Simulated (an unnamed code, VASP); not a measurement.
**One calculation of Al3Pd, two programs**

```
Al Pd
1.0
     3.94691    0.00000    0.00000
     0.00000    3.94691    0.00000
     0.00000    0.00000    3.94691
Al Pd
3 1
Direct
  0.00000 0.50000 0.50000
  0.50000 0.00000 0.50000
  0.50000 0.50000 0.00000
  0.00000 0.00000 0.00000
```

Alike in both runs: task relaxation of cell and atoms; functional PBE; k mesh 12 × 12 × 12; occupations gaussian, width 0.1 eV; no spin polarisation.

|  | VASP | unnamed code |
| --- | --- | --- |
| version | VASP 6.6.1 | unnamed code |
| potentials or method | VASP PAW PBE potentials, release 64 (Al, Pd) | scalar-relativistic, plane waves, PAW |
| plane-wave cutoff (eV) | 600 | 420 |
| valence electrons in the cell | 19 | 27 |

```tsv
	VASP	unnamed code	unnamed code less VASP
gap on the k mesh at the Fermi level, each at its own relaxed structure (eV)	none	none	-
relaxed volume (Å³/atom)	15.54	15.54	+0.007
relaxed length of the cell vector where the two differ most in proportion (Å)	3.961	3.962	+0.0006
```

A gap of «none» marks a metal or a gap that the smearing closes. VASP's potentials hold 19 valence electrons a cell and the unnamed code's 27, so a difference there can come from the potentials and not from the codes.

Noted on VASP's run: too few bands were computed for a metal, which touches its energy and stress.

How long it took:

|  | VASP | unnamed code |
| --- | --- | --- |
| wall time | not given | 19 s |
| run on | 1 core | 1 thread |
| processor | Intel Xeon 6975P-C (Granite Rapids) | Arm Neoverse V2 |
| launch command | `mpirun -np 1 vasp_std > vasp.out` | `dft run input.yaml --threads 1 --pin off --max-ram 2560MiB --backend cpu --events-out ev --progress --plain --runs-dir out` |

Each run was timed once on a host shared with other jobs, which can slow it. The unnamed code's time covers its whole relaxation, of 4 steps. The unnamed code was a development build. These times show the scale of the cost.
